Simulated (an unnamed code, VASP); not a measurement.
Mn3RhPb: VASP beside the unnamed code

File INCAR:

```
SYSTEM = Mn3RhPb
PREC = Accurate ; ENCUT = 500
EDIFF = 1E-6 ; ISMEAR = 1
SIGMA = 0.0214 ; LREAL = .False.
LASPH = .True. ; NELM = 120
ALGO = Normal ; ISIF = 2
LWAVE = .False. ; LCHARG = .False.
NBANDS = 42 ; GGA_COMPAT = .False.
```

File KPOINTS:

```
Automatic mesh
0
Gamma
  4 4 4
  0 0 0
```

Contents of POSCAR:

```
Mn3RhPb
1.0
    4.4398360000      0.0000000000      0.0000000000
    0.0000000000      4.4398360000      0.0000000000
    0.0000000000      0.0000000000      4.4398360000
Pb Rh Mn
1 1 3
Direct
    0.0000000000      0.0000000000      0.0000000000
    0.5000000000      0.5000000000      0.5000000000
    0.0000000000      0.5000000000      0.5000000000
    0.5000000000      0.0000000000      0.5000000000
    0.5000000000      0.5000000000      0.0000000000
```

Input for the unnamed code:

```yaml
crystal:
  lattice:
    - [4.439836, 0.0, 0.0]
    - [0.0, 4.439836, 0.0]
    - [0.0, 0.0, 4.439836]
  atoms:
    - { symbol: Pb, position: [0.0, 0.0, 0.0] }
    - { symbol: Rh, position: [0.5, 0.5, 0.5] }
    - { symbol: Mn, position: [0.0, 0.5, 0.5] }
    - { symbol: Mn, position: [0.5, 0.0, 0.5] }
    - { symbol: Mn, position: [0.5, 0.5, 0.0] }
  symmetry: { tolerance: 0.0003 }
kpoints:
  mp_grid: { grid: [4, 4, 4], shift: [0, 0, 0] }
magnetization:
  spin_polarized: false
scf:
  occupations: { method: methfessel_paxton, width: 0.0214 }
  eigensolver: { kind: davidson }
hamiltonian:
  pseudopotentials: { kind: paw }
  xc: lda
basis:
  ecutwfc: 420
  precision: f64
output:
  forces: true
  stress: true
  eigenvalues: true
```

Alike in both runs: task single point; functional LDA; k mesh 4 × 4 × 4; occupations methfessel-paxton of order 1, width 0.0214 eV; no spin polarisation.

```csv
,VASP,unnamed code
version,VASP 6.6.1,unnamed code
potentials or method,"VASP PAW LDA potentials, release 64 (Pb_d, Rh_pv, Mn_pv), cutoff 500 eV",PAW plane waves
valence electrons in the cell,68,76
```

|  | VASP | unnamed code | unnamed code less VASP |
| --- | --- | --- | --- |
| gap on the k mesh at the Fermi level (eV) | none | none | - |
| pressure (GPa) | -5.5 | -6.0 | -0.45 |

LDA's correlation is that of Perdew and Zunger in VASP and of Perdew and Wang (1992) in the unnamed code. A gap of «none» marks a metal or a gap that the smearing closes. VASP's potentials hold 68 valence electrons a cell and the unnamed code's 76, so a difference there can come from the potentials and not from the codes.

Neither program's run includes spin-orbit coupling.

Cost of the runs:

|  | VASP | unnamed code |
| --- | --- | --- |
| wall time | not given | 4.7 s |
| run on | 1 core | 1 thread |
| processor | Intel Xeon Platinum 8375C (Ice Lake) | Arm Neoverse V1 |
| launch command | `mpirun -np 1 vasp_std > vasp.out` | `dft run input.yaml --threads 1 --pin off --max-ram 2560MiB --backend cpu --events-out ev --progress --plain --runs-dir out` |

Each time is that of a single run on a host shared with other jobs, which can slow it. A run may also have computed things that aren't shown. The unnamed code was a development build.
